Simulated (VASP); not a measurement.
# BaTiO3 (P4/mmm) in VASP: settings compared

BaTiO3 is run at these levels: HSE06, PBE; tasks: single point.

Program: VASP 6.6.1. These are calculated values, not measurements. Logs are shortened: lines on timing, memory, paths and dates and some standing lists are left out, and cuts for length are marked.

## (1) The cell of the first run

Symmetry: P4/mmm, No. 123, tetragonal system. The conventional cell has a = 3.994 Å, b = 3.994 Å, c = 3.934 Å, α = 90.00°, β = 90.00°, γ = 90.00°. Within 3.7 Å of Ba (site symmetry 4/mmm) lie 12 O at 2.80 to 2.82 Å and 8 Ti at 3.44 Å. Ti (site symmetry 4/mmm) has 6 O at 1.97 to 2.00 Å within 2.6 Å. Within 2.6 Å of O (site symmetry mmm) lie 2 Ti at 2.00 Å. Within 2.6 Å of O (site symmetry 4/mmm) lie 2 Ti at 1.97 Å.

## (2) Single point, HSE06 (uniaxial x strain -1.5%)

Contents of POSCAR:

```
BaTiO3
1.0
    3.9341850722      0.0000000000      0.0000000000
    0.0000000000      3.9940965200      0.0000000000
    0.0000000000      0.0000000000      3.9940965200
Ba Ti O
1 1 3
Direct
    0.0000000000      0.0000000000      0.0000000000
    0.5000000000      0.5000000000      0.5000000000
    0.5000000000      0.5000000000      0.0000000000
    0.5000000000      0.0000000000      0.5000000000
    0.0000000000      0.5000000000      0.5000000000
```

Contents of INCAR.step1:

```
ALGO = Normal
EDIFF = 1E-5
ENCUT = 520
GGA = PE
ISIF = 2
ISMEAR = 0
KPAR = 4
LASPH = True
LCHARG = False
LREAL = False
LWAVE = True
NBANDS = 28
NELM = 80
PREC = Accurate
SIGMA = 0.01
```

Contents of INCAR.step2:

```
ALGO = Normal
EDIFF = 1E-6
ENCUT = 520
GGA = PE
HFSCREEN = 0.2079
ISIF = 2
ISMEAR = 0
ISTART = 1
KPAR = 4
LASPH = True
LCHARG = False
LHFCALC = True
LREAL = False
LWAVE = False
NBANDS = 28
NELM = 80
PREC = Accurate
PRECFOCK = Fast
SIGMA = 0.01
```

Contents of KPOINTS:

```
k-points
0
Gamma
  4 4 4
```

Potentials or basis: VASP PAW PBE potentials, release 64 (Ba_sv, Ti_sv, O).

Run with:

```console
$ cat potpaw_PBE.64/Ba_sv/POTCAR potpaw_PBE.64/Ti_sv/POTCAR potpaw_PBE.64/O/POTCAR > POTCAR
$ cp INCAR.step1 INCAR
$ mpirun -np 4 vasp_std > vasp.out
$ cp INCAR.step2 INCAR
$ mpirun -np 4 vasp_std > vasp.out
```

OUTCAR:

```text
EDIFF = 1E-6
   ENCUT = 520
   GGA = PE
   HFSCREEN = 0.2079
   ISIF = 2
   ISMEAR = 0
   ISTART = 1
   LASPH = True
   LHFCALC = True
   LREAL = False
   NELM = 80
   PREC = Accurate
   PRECFOCK = Fast

 ion  position               nearest neighbor table
   1  0.000  0.000  0.000-   3 2.80   4 2.80   4 2.80   3 2.80   3 2.80   4 2.80   4 2.80   3 2.80
                             5 2.82   5 2.82   5 2.82   5 2.82   2 3.44   2 3.44   2 3.44   2 3.44
   2  0.500  0.500  0.500-   5 1.97   5 1.97   3 2.00   3 2.00   4 2.00   4 2.00   1 3.44   1 3.44
                             1 3.44   1 3.44   1 3.44   1 3.44   1 3.44   1 3.44
   3  0.500  0.500  0.000-   2 2.00   2 2.00   1 2.80   1 2.80   1 2.80   1 2.80
   4  0.500  0.000  0.500-   2 2.00   2 2.00   1 2.80   1 2.80   1 2.80   1 2.80
   5  0.000  0.500  0.500-   2 1.97   2 1.97   1 2.82   1 2.82   1 2.82   1 2.82

  LATTYP: Found a simple tetragonal cell.
 ALAT       =     3.9940965200
 C/A-ratio  =     0.9850000000

  Lattice vectors:

 A1 = (   0.0000000000,   3.9940965200,   0.0000000000)
 A2 = (   0.0000000000,   0.0000000000,   3.9940965200)
 A3 = (   3.9341850722,   0.0000000000,   0.0000000000)

Analysis of symmetry for initial positions (statically):
=====================================================================
 Subroutine PRICEL returns:
 Original cell was already a primitive cell.

 Routine SETGRP: Setting up the symmetry group for a
 simple tetragonal supercell.

 Subroutine GETGRP returns: Found 16 space group operations
 (whereof 16 operations were pure point group operations)
 out of a pool of 16 trial point group operations.

The static configuration has the point symmetry D_4h.

Analysis of symmetry for dynamics (positions and initial velocities):
=====================================================================
 Subroutine PRICEL returns:
 Original cell was already a primitive cell.

 Routine SETGRP: Setting up the symmetry group for a
 simple tetragonal supercell.

 Subroutine GETGRP returns: Found 16 space group operations
 (whereof 16 operations were pure point group operations)
 out of a pool of 16 trial point group operations.

The dynamic configuration has the point symmetry D_4h.

 Subroutine INISYM returns: Found 16 space group operations
 (whereof 16 operations are pure point group operations),
 and found     1 'primitive' translations

----------------------------------------------------------------------------------------

                                     Primitive cell

  volume of cell :      62.7613

  direct lattice vectors                    reciprocal lattice vectors
     3.934185072  0.000000000  0.000000000     0.254182247  0.000000000  0.000000000
     0.000000000  3.994096520  0.000000000     0.000000000  0.250369513  0.000000000
     0.000000000  0.000000000  3.994096520     0.000000000  0.000000000  0.250369513

  length of vectors
     3.934185072  3.994096520  3.994096520     0.254182247  0.250369513  0.250369513

  position of ions in fractional coordinates (direct lattice)
     0.000000000  0.000000000  0.000000000
     0.500000000  0.500000000  0.500000000
     0.500000000  0.500000000  0.000000000
     0.500000000  0.000000000  0.500000000
     0.000000000  0.500000000  0.500000000

  ion indices of the primitive-cell ions
   primitive index   ion index
                 1           1
                 2           2
                 3           3
                 4           4
                 5           5

----------------------------------------------------------------------------------------

 KPOINTS: k-points

Automatic generation of k-mesh.
 Grid dimensions read from file:
 generate k-points for:    4    4    4

 Generating k-lattice:

  Cartesian coordinates                     Fractional coordinates (reciprocal lattice)
     0.063545562  0.000000000  0.000000000     0.250000000  0.000000000  0.000000000
     0.000000000  0.062592378  0.000000000     0.000000000  0.250000000  0.000000000
     0.000000000  0.000000000  0.062592378     0.000000000  0.000000000  0.250000000

  Length of vectors
     0.063545562  0.062592378  0.062592378

  Shift w.r.t. Gamma in fractional coordinates (k-lattice)
     0.000000000  0.000000000  0.000000000

 Subroutine IBZKPT returns following result:
 ===========================================

 Found     18 irreducible k-points:

 Following reciprocal coordinates:
            Coordinates               Weight
  0.000000  0.000000  0.000000      1.000000
  0.250000  0.000000  0.000000      2.000000
  0.500000  0.000000  0.000000      1.000000
  0.000000  0.250000  0.000000      4.000000
  0.250000  0.250000  0.000000      8.000000
  0.500000  0.250000  0.000000      4.000000
[... 10 lines left out ...]
  0.250000  0.500000  0.500000      2.000000
  0.500000  0.500000  0.500000      1.000000
   k-points           NKPTS =     18   k-points in BZ     NKDIM =     64   number of bands    NBANDS=     28
   number of dos      NEDOS =    301   number of ions     NIONS =      5
   total plane-waves  NPLWV =  27000
   dimension x,y,z NGX =    30 NGY =   30 NGZ =   30
   dimension x,y,z NGXF=    60 NGYF=   60 NGZF=   60
   ions per type =               1   1   3
   NGX,Y,Z   is equivalent  to a cutoff of  12.68, 12.49, 12.49 a.u.
   NGXF,Y,Z  is equivalent  to a cutoff of  25.35, 24.97, 24.97 a.u.
 SYSTEM =  unknown system
   PREC   = accura    normal or accurate (medium, high low for compatibility)
   ISTART =      1    job   : 0-new  1-cont  2-samecut
   ICHARG =      0    charge: 1-file 2-atom 10-const
   ISPIN  =      1    spin polarized calculation?
   LNONCOLLINEAR =      F non collinear calculations
   LSORBIT =      F    spin-orbit coupling
   LASPH  =      T    aspherical Exc in radial PAW
   ENCUT  =  520.0 eV  38.22 Ry    6.18 a.u.   7.31  7.43  7.43*2*pi/ulx,y,z
   NELM   =     80;   NELMIN=  2; NELMDL=  0     # of ELM steps
   EDIFF  = 0.1E-05   stopping-criterion for ELM
   LREAL  =      F    real-space projection
   EDIFFG = 0.1E-04   stopping-criterion for IOM
   NSW    =      0    number of steps for IOM
   IBRION =     -1    ionic relax: 0-MD 1-quasi-New 2-CG
   NFREE  =      0    steps in history (QN), initial steepest desc. (CG)
   ISIF   =      2    stress and relaxation
   ISYM   =      3    0-nonsym 1-usesym 2-fastsym
   POTIM  = 0.5000    time-step for ionic-motion
   TEBEG  =    0.0;   TEEND  =   0.0 temperature during run
   PSTRESS=    0.0 pullay stress
   NELECT =      40.0000    total number of electrons
   NUPDOWN=      -1.0000    fix difference up-down
   EMIN   =  10.00;   EMAX   =-10.00  energy-range for DOS
   EFERMI =   0.00;   METHOD = LEGACY
   ISMEAR =     0;   SIGMA  =   0.01  broadening in eV -4-tet -1-fermi 0-gaus
   EFERMI_NEDOS =   21; number of points for ismear=-14 and -15
   IALGO  =     38    algorithm
   IMIX   =      1    mixing-type and parameters
     AMIX     =   0.40;   BMIX     =  1.00
     AMIX_MAG =   1.60;   BMIX_MAG =  1.00
  volume/ion in A,a.u.               =      12.55        84.71
  Fermi-wavevector in a.u.,A,eV,Ry     =   1.408848  2.662337 27.005567  1.984853
  Thomas-Fermi vector in A             =   2.530964
   LORBIT       =      0    0 simple, 1 ext, 2 COOP (PROOUT), +10 PAW based schemes
   GGA     = PE    functional components
   LHFCALC =     T    Hartree Fock is set to
   PRECFOCK=fast      Normal, Fast or Accurate (Low or Medium for compatibility)
   ENCUT4O =  -1.0   cutoff for four orbital integrals eV
   NKREDX  =     1    reduce k-point grid by
   NKREDY  =     1    reduce k-point grid by
   NKREDZ  =     1    reduce k-point grid by
   AEXX    =    0.2500 exact exchange contribution
   HFSCREEN=    0.2079 screening length (either q_TF or 0.3 A-1)
   HFSCREENC=   0.2079 screening length for correlation (either q_TF or 0.3 A-1)
   ENCUTFOCK=  -1.0 apply spherical cutoff to Coloumb kernel
   IVDW    =     0    specifies the selected vdW correction
   LEPSILON=     F    determine dielectric tensor
   LRPA    =     F    only Hartree local field effects (RPA)
 non-spin polarized calculation
 Gauss-broadening in eV      SIGMA  =   0.01
  energy-cutoff  :      520.00
  volume of cell :       62.76
 maximum number of plane-waves:      1727
 NGX is ok and might be reduce to    30

 number of electron      39.9999981 magnetization

 Free energy of the ion-electron system (eV)
  ---------------------------------------------------
  ext. energy  EPLUGINS =         0.00000000
  ---------------------------------------------------
  free energy    TOTEN  =       -48.36692254 eV

  energy without entropy =      -48.36692254  energy(sigma->0) =      -48.36692254

 E-fermi :   3.1667     XC(G=0):  -9.3450

 val. band max:        2.9748811761   @ k =   0.5000   0.5000   0.5000
 cond. band min:       6.1273404701   @ k =   0.0000   0.0000   0.0000
 fundamental gap:      3.1524592940
 Fermi energy:         3.1667442404

 k-point     1 :       0.0000    0.0000    0.0000
  band No.  band energies     occupation
      1     -58.0016      2.00000
      2     -32.5650      2.00000
      3     -32.5519      2.00000
      4     -32.5519      2.00000
      5     -23.1230      2.00000
      6     -15.6097      2.00000
[... 20 lines left out ...]
     27       9.6686      0.00000
     28      12.2449      0.00000

 k-point     2 :       0.2500    0.0000    0.0000
  band No.  band energies     occupation
      1     -58.0010      2.00000
      2     -32.5983      2.00000
      3     -32.5496      2.00000
      4     -32.5496      2.00000
      5     -23.0382      2.00000
      6     -15.6505      2.00000
[... 20 lines left out ...]
     27      10.7901      0.00000
     28      13.1097      0.00000

 k-point     3 :       0.5000    0.0000    0.0000
  band No.  band energies     occupation
      1     -58.0003      2.00000
      2     -32.6315      2.00000
      3     -32.5474      2.00000
      4     -32.5474      2.00000
      5     -22.9500      2.00000
      6     -15.8289      2.00000
[... 430 lines left out ...]
      3     -32.5987      2.00000
      4     -32.5900      2.00000
      5     -22.8240      2.00000
      6     -15.0169      2.00000
[... 20 lines left out ...]
     27      12.8981      0.00000
     28      12.8981      0.00000

 k-point    18 :       0.5000    0.5000    0.5000
  band No.  band energies     occupation
      1     -57.9985      2.00000
      2     -32.6223      2.00000
      3     -32.5963      2.00000
      4     -32.5963      2.00000
      5     -22.7782      2.00000
      6     -14.6470      2.00000
[... 20 lines left out ...]
     27      12.5714      0.00000
     28      12.8238      0.00000

------------------------ aborting loop because EDIFF is reached ----------------------------------------

  FORCE on cell =-STRESS in cart. coord.  units (eV):
  Direction    XX          YY          ZZ          XY          YZ          ZX
  --------------------------------------------------------------------------------------
  -------------------------------------------------------------------------------------
  Total        1.7586380      0.4836318      0.4836318      0.0000000      0.0000000     -0.0000000
  in kB       44.8947065     12.3462072     12.3462072      0.0000000      0.0000000     -0.0000000
  external PRESSURE =      23.1957070 kB  Pullay stress =       0.0000000 kB

 VOLUME and BASIS-vectors are now :
 -----------------------------------------------------------------------------
  energy-cutoff  :      520.00
  volume of cell :       62.76
      direct lattice vectors                 reciprocal lattice vectors
     3.934185072  0.000000000  0.000000000     0.254182247  0.000000000  0.000000000
     0.000000000  3.994096520  0.000000000     0.000000000  0.250369513  0.000000000
     0.000000000  0.000000000  3.994096520     0.000000000  0.000000000  0.250369513

 POSITION                                       TOTAL-FORCE (eV/Angst)
 -----------------------------------------------------------------------------------
      0.00000      0.00000      0.00000         0.000000      0.000000      0.000000
      1.96709      1.99705      1.99705         0.000000      0.000000      0.000000
      1.96709      1.99705      0.00000         0.000000      0.000000      0.000000
      1.96709      0.00000      1.99705         0.000000      0.000000      0.000000
      0.00000      1.99705      1.99705         0.000000      0.000000      0.000000
 -----------------------------------------------------------------------------------
    total drift:                                0.000001     -0.000001      0.000000

  FREE ENERGIE OF THE ION-ELECTRON SYSTEM (eV)
  ---------------------------------------------------
  free  energy   TOTEN  =       -48.3669225358 eV

  energy  without entropy=      -48.3669225358  energy(sigma->0) =      -48.36692254
```

Run time: 13 min. Hardware: 4 MPI ranks of Intel Xeon Platinum 8375C at 2.90GHz (Ice Lake), shared host; peak memory 0.3 GiB.

What came out:

```
Free energy            : -48.3669 eV
Pressure               : 2.3 GPa
Band gap on the k mesh : 3.15 eV (least direct gap 3.26 eV)
```

Caveat: the cell differs from its parent crystal (uniaxial x strain -1.5%); the PAW data sets were made with another functional, which shifts forces and pressure a little; spin-orbit coupling is left out, which moves the levels of the heavy elements. A k mesh can miss the band edges.

(Part 1 of 2 ends here.)
